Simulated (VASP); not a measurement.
# InP (gw) (Imm2) in VASP: single point with PBEsol

Aim: the single point of InP (gw) with PBEsol.

Program: VASP 6.6.1. These are calculated values, not measurements. Logs are shortened: lines on timing, memory, paths and dates and some standing lists are left out, and cuts for length are marked.

### Step 1. The cell of the first run

Symmetry: Imm2, No. 44, orthorhombic system. Conventional cell: a = 4.115 Å, b = 4.158 Å, c = 5.911 Å, α = 90.00°, β = 90.00°, γ = 90.00°. In (site symmetry mm2) has 4 P at 2.54 Å within 3.4 Å. Within 3.4 Å of P (site symmetry mm2) lie 4 In at 2.54 Å.

### Step 2. Single point, PBEsol

The input, INCAR:

```
SYSTEM = InP
  PREC = Accurate
  ENCUT = 500
  EDIFF = 1E-6
  ISMEAR = 0
  SIGMA = 0.01
  LREAL = .FALSE.
  LASPH = .TRUE.
  NELM = 120
  ALGO = Normal
  ISIF = 2
  LWAVE = .FALSE.
  LCHARG = .TRUE.
  GGA = PS
  LELF = .TRUE.
  LVHAR = .TRUE.
  NBANDS = 16
  GGA_COMPAT = .FALSE.
```

The input, KPOINTS:

```
regular mesh
0
G
  4 4 4
  0 0 0
```

The input, POSCAR:

```
InP
1.0
   -0.0148974665      2.9249426412      2.9554704461
    2.9249426412     -0.0148974665      2.9554704461
    2.9100451747      2.9100451747      0.0000000000
In P
1 1
Direct
   -0.0008699010     -0.0008699010      0.0008699010
    0.2508699010      0.2508699010      0.2491300990
```

Potentials or basis: VASP PAW PBE potentials, release 64 (In_d, P).

On the command line:

```console
$ cat potpaw_PBE.64/In_d/POTCAR potpaw_PBE.64/P/POTCAR > POTCAR
$ mpirun -np 1 vasp_std > vasp.out
```

OUTCAR:

```text
SYSTEM = InP
   PREC = Accurate
   ENCUT = 500
   EDIFF = 1E-6
   ISMEAR = 0
   LREAL = .FALSE.
   LASPH = .TRUE.
   NELM = 120
   ISIF = 2
   GGA = PS

 ion  position               nearest neighbor table
   1  0.999  0.999  0.001-   2 2.54   2 2.54   2 2.54   2 2.54
   2  0.251  0.251  0.249-   1 2.54   1 2.54   1 2.54   1 2.54

  LATTYP: Found a body centered orthorhombic cell.
 ALAT       =     4.1154253532
 B/A-ratio  =     1.0102386496
 C/A-ratio  =     1.4362891767

  Lattice vectors:

 A1 = (  -2.9249426412,   0.0148974665,   2.9554704461)
 A2 = (   2.9249426412,  -0.0148974665,   2.9554704461)
 A3 = (  -0.0148974665,   2.9249426412,  -2.9554704461)

Analysis of symmetry for initial positions (statically):
=====================================================================
 Subroutine PRICEL returns:
 Original cell was already a primitive cell.

 Routine SETGRP: Setting up the symmetry group for a
 body centered orthorhombic supercell.

 Subroutine GETGRP returns: Found  4 space group operations
 (whereof  4 operations were pure point group operations)
 out of a pool of  8 trial point group operations.

The static configuration has the point symmetry C_2v.

Analysis of symmetry for dynamics (positions and initial velocities):
=====================================================================
 Subroutine PRICEL returns:
 Original cell was already a primitive cell.

 Routine SETGRP: Setting up the symmetry group for a
 body centered orthorhombic supercell.

 Subroutine GETGRP returns: Found  4 space group operations
 (whereof  4 operations were pure point group operations)
 out of a pool of  8 trial point group operations.

The dynamic configuration has the point symmetry C_2v.

 Subroutine INISYM returns: Found  4 space group operations
 (whereof  4 operations are pure point group operations),
 and found     1 'primitive' translations

----------------------------------------------------------------------------------------

                                     Primitive cell

  volume of cell :      50.5685

  direct lattice vectors                    reciprocal lattice vectors
    -0.014897466  2.924942641  2.955470446    -0.170077277  0.170077277  0.169177804
     2.924942641 -0.014897466  2.955470446     0.170077277 -0.170077277  0.169177804
     2.910045175  2.910045175  0.000000000     0.171818639  0.171818639 -0.169177804

  length of vectors
     4.158162689  4.158162689  4.115425353     0.294064091  0.294064091  0.296081777

  position of ions in fractional coordinates (direct lattice)
     0.999130099  0.999130099  0.000869901
     0.250869901  0.250869901  0.249130099

  ion indices of the primitive-cell ions
   primitive index   ion index
                 1           1
                 2           2

----------------------------------------------------------------------------------------

 KPOINTS: regular mesh

Automatic generation of k-mesh.
 Grid dimensions read from file:
 generate k-points for:    4    4    4

 Generating k-lattice:

  Cartesian coordinates                     Fractional coordinates (reciprocal lattice)
    -0.042519319  0.042519319  0.042294451     0.250000000  0.000000000  0.000000000
     0.042519319 -0.042519319  0.042294451     0.000000000  0.250000000  0.000000000
     0.042954660  0.042954660 -0.042294451     0.000000000  0.000000000  0.250000000

  Length of vectors
     0.073516023  0.073516023  0.074020444

  Shift w.r.t. Gamma in fractional coordinates (k-lattice)
     0.000000000  0.000000000  0.000000000

 Subroutine IBZKPT returns following result:
 ===========================================

 Found     18 irreducible k-points:

 Following reciprocal coordinates:
            Coordinates               Weight
  0.000000  0.000000  0.000000      1.000000
  0.250000  0.000000  0.000000      4.000000
  0.500000  0.000000  0.000000      2.000000
  0.250000  0.250000  0.000000      2.000000
  0.500000  0.250000  0.000000      4.000000
 -0.250000  0.250000  0.000000      2.000000
[... 10 lines left out ...]
  0.250000  0.250000  0.500000      2.000000
 -0.250000  0.250000  0.500000      2.000000
   k-points           NKPTS =     18   k-points in BZ     NKDIM =     18   number of bands    NBANDS=     16
   number of dos      NEDOS =    301   number of ions     NIONS =      2
   total plane-waves  NPLWV =  27000
   dimension x,y,z NGX =    30 NGY =   30 NGZ =   30
   dimension x,y,z NGXF=    60 NGYF=   60 NGZF=   60
   ions per type =               1   1
   NGX,Y,Z   is equivalent  to a cutoff of  11.99, 11.99, 12.12 a.u.
   NGXF,Y,Z  is equivalent  to a cutoff of  23.99, 23.99, 24.24 a.u.
 SYSTEM =  InP
   PREC   = accura    normal or accurate (medium, high low for compatibility)
   ISTART =      0    job   : 0-new  1-cont  2-samecut
   ICHARG =      2    charge: 1-file 2-atom 10-const
   ISPIN  =      1    spin polarized calculation?
   LNONCOLLINEAR =      F non collinear calculations
   LSORBIT =      F    spin-orbit coupling
   LASPH  =      T    aspherical Exc in radial PAW
   ENCUT  =  500.0 eV  36.75 Ry    6.06 a.u.   7.58  7.58  7.50*2*pi/ulx,y,z
   NELM   =    120;   NELMIN=  2; NELMDL= -5     # of ELM steps
   EDIFF  = 0.1E-05   stopping-criterion for ELM
   LREAL  =      F    real-space projection
   EDIFFG = 0.1E-04   stopping-criterion for IOM
   NSW    =      0    number of steps for IOM
   IBRION =     -1    ionic relax: 0-MD 1-quasi-New 2-CG
   NFREE  =      0    steps in history (QN), initial steepest desc. (CG)
   ISIF   =      2    stress and relaxation
   ISYM   =      2    0-nonsym 1-usesym 2-fastsym
   POTIM  = 0.5000    time-step for ionic-motion
   TEBEG  =    0.0;   TEEND  =   0.0 temperature during run
   PSTRESS=    0.0 pullay stress
   NELECT =      18.0000    total number of electrons
   NUPDOWN=      -1.0000    fix difference up-down
   EMIN   =  10.00;   EMAX   =-10.00  energy-range for DOS
   EFERMI =   0.00;   METHOD = LEGACY
   ISMEAR =     0;   SIGMA  =   0.01  broadening in eV -4-tet -1-fermi 0-gaus
   EFERMI_NEDOS =   21; number of points for ismear=-14 and -15
   IALGO  =     38    algorithm
   IMIX   =      4    mixing-type and parameters
     AMIX     =   0.40;   BMIX     =  1.00
     AMIX_MAG =   1.60;   BMIX_MAG =  1.00
  volume/ion in A,a.u.               =      25.28       170.63
  Fermi-wavevector in a.u.,A,eV,Ry     =   1.160216  2.192491 18.314829  1.346102
  Thomas-Fermi vector in A             =   2.296801
   LORBIT       =      0    0 simple, 1 ext, 2 COOP (PROOUT), +10 PAW based schemes
   GGA     = PS    functional components
   LHFCALC =     F    Hartree Fock is set to
   AEXX    =    0.0000 exact exchange contribution
   IVDW    =     0    specifies the selected vdW correction
   LEPSILON=     F    determine dielectric tensor
   LRPA    =     F    only Hartree local field effects (RPA)
 non-spin polarized calculation
 Gauss-broadening in eV      SIGMA  =   0.01
  energy-cutoff  :      500.00
  volume of cell :       50.57
 maximum number of plane-waves:      1298
   NGX = 15   NGY = 15   NGZ = 15

 number of electron      18.0000005 magnetization

 Free energy of the ion-electron system (eV)
  ---------------------------------------------------
  ext. energy  EPLUGINS =         0.00000000
  ---------------------------------------------------
  free energy    TOTEN  =        -9.03737856 eV

  energy without entropy =       -9.03737856  energy(sigma->0) =       -9.03737856

 E-fermi :   5.1856     XC(G=0):  -9.4410

 val. band max:        5.1397583240   @ k =   0.0000   0.0000   0.0000
 cond. band min:       5.6587170123   @ k =   0.0000   0.0000   0.0000
 fundamental gap:      0.5189586883
 Fermi energy:         5.1856119852

 k-point     1 :       0.0000    0.0000    0.0000
  band No.  band energies     occupation
      1      -9.1058      2.00000
      2      -9.1012      2.00000
      3      -9.1009      2.00000
      4      -8.9534      2.00000
      5      -8.9524      2.00000
      6      -6.4343      2.00000
[... 8 lines left out ...]
     15      14.4013      0.00000
     16      14.5673      0.00000

 k-point     2 :       0.2500    0.0000    0.0000
  band No.  band energies     occupation
      1      -9.1622      2.00000
      2      -9.0813      2.00000
      3      -9.0785      2.00000
      4      -8.9511      2.00000
      5      -8.9495      2.00000
      6      -5.7612      2.00000
[... 8 lines left out ...]
     15      13.6522      0.00000
     16      14.0158      0.00000

 k-point     3 :       0.5000    0.0000    0.0000
  band No.  band energies     occupation
      1      -9.2167      2.00000
      2      -9.0662      2.00000
      3      -9.0633      2.00000
      4      -8.9408      2.00000
      5      -8.9384      2.00000
      6      -4.7126      2.00000
[... 8 lines left out ...]
     15      15.6252      0.00000
     16      15.6861      0.00000

 k-point     4 :       0.2500    0.2500    0.0000
  band No.  band energies     occupation
      1      -9.2044      2.00000
      2      -9.0517      2.00000
      3      -9.0499      2.00000
      4      -8.9748      2.00000
      5      -8.9366      2.00000
      6      -5.5423      2.00000
[... 8 lines left out ...]
     15      15.0933      0.00000
     16      16.9420      0.00000
[... 210 lines left out ...]
 k-point    16 :       0.5000    0.0000    0.5000
  band No.  band energies     occupation
      1      -9.2848      2.00000
      2      -9.0059      2.00000
      3      -8.9995      2.00000
      4      -8.9977      2.00000
      5      -8.9168      2.00000
      6      -4.0184      2.00000
[... 8 lines left out ...]
     15      15.8119      0.00000
     16      16.7978      0.00000

 k-point    17 :       0.2500    0.2500    0.5000
  band No.  band energies     occupation
      1      -9.2157      2.00000
      2      -9.0587      2.00000
      3      -9.0473      2.00000
      4      -8.9568      2.00000
      5      -8.9448      2.00000
      6      -4.8070      2.00000
[... 8 lines left out ...]
     15      15.5186      0.00000
     16      16.8737      0.00000

 k-point    18 :      -0.2500    0.2500    0.5000
  band No.  band energies     occupation
      1      -9.2512      2.00000
      2      -9.0439      2.00000
      3      -9.0072      2.00000
      4      -8.9752      2.00000
      5      -8.9359      2.00000
      6      -3.9401      2.00000
[... 8 lines left out ...]
     15      16.4093      0.00000
     16      17.0155      0.00000

------------------------ aborting loop because EDIFF is reached ----------------------------------------

  FORCE on cell =-STRESS in cart. coord.  units (eV):
  Direction    XX          YY          ZZ          XY          YZ          ZX
  --------------------------------------------------------------------------------------
  -------------------------------------------------------------------------------------
  Total        0.1920169      0.1920169      0.0480499      0.1380622      0.0000000      0.0000000
  in kB        6.0837298      6.0837298      1.5223788      4.3742669      0.0000000      0.0000000
  external PRESSURE =       4.5632795 kB  Pullay stress =       0.0000000 kB

 VOLUME and BASIS-vectors are now :
 -----------------------------------------------------------------------------
  energy-cutoff  :      500.00
  volume of cell :       50.57
      direct lattice vectors                 reciprocal lattice vectors
    -0.014897466  2.924942641  2.955470446    -0.170077277  0.170077277  0.169177804
     2.924942641 -0.014897466  2.955470446     0.170077277 -0.170077277  0.169177804
     2.910045175  2.910045175  0.000000000     0.171818639  0.171818639 -0.169177804

 POSITION                                       TOTAL-FORCE (eV/Angst)
 -----------------------------------------------------------------------------------
      2.91005      2.91005      5.90580         0.000000      0.000000      0.003000
      1.45502      1.45502      1.48288         0.000000      0.000000     -0.003000
 -----------------------------------------------------------------------------------
    total drift:                                0.000000      0.000000      0.000035

  FREE ENERGIE OF THE ION-ELECTRON SYSTEM (eV)
  ---------------------------------------------------
  free  energy   TOTEN  =        -9.0373785630 eV

  energy  without entropy=       -9.0373785630  energy(sigma->0) =       -9.03737856
```

It took 20 s on 1 thread of Intel Xeon 8259CL, shared host; peak memory 0.17 GiB.

Results:

| Property | Result |
| --- | --- |
| Free energy | -9.0374 eV |
| Pressure | 0.5 GPa |
| Band gap on the k mesh | 0.52 eV, direct |

Forces on the atoms (eV/Å):
```
In   0.000  0.000  0.003
P    0.000  0.000 -0.003
```

Stress tensor (GPa, compression positive):
```
0.61 0.44 0.00
0.44 0.61 0.00
0.00 0.00 0.15
```

Levels at points of the mesh, in eV from the valence-band top:
```
           k point  band 7  band 8  band 9  band 10  band 11  band 12
(0.00, 0.00, 0.00)   -0.09   -0.07    0.00     0.52     3.87     3.94
(0.50, 0.00, 0.00)   -5.87   -1.07   -0.96     1.35     4.64     4.72
(0.50, 0.50, 0.00)   -5.92   -2.42   -2.31     1.58     2.16     8.95
(0.00, 0.00, 0.50)   -5.84   -1.07   -1.04     1.27     4.60     4.65
(0.50, 0.00, 0.50)   -5.85   -2.42   -2.42     1.54     2.06     9.03
```

Caveat: the k points lie up to 0.47 Å⁻¹ apart; the PAW data sets were made with another functional, which shifts forces and pressure a little; spin-orbit coupling is left out, which moves the levels of the heavy elements.
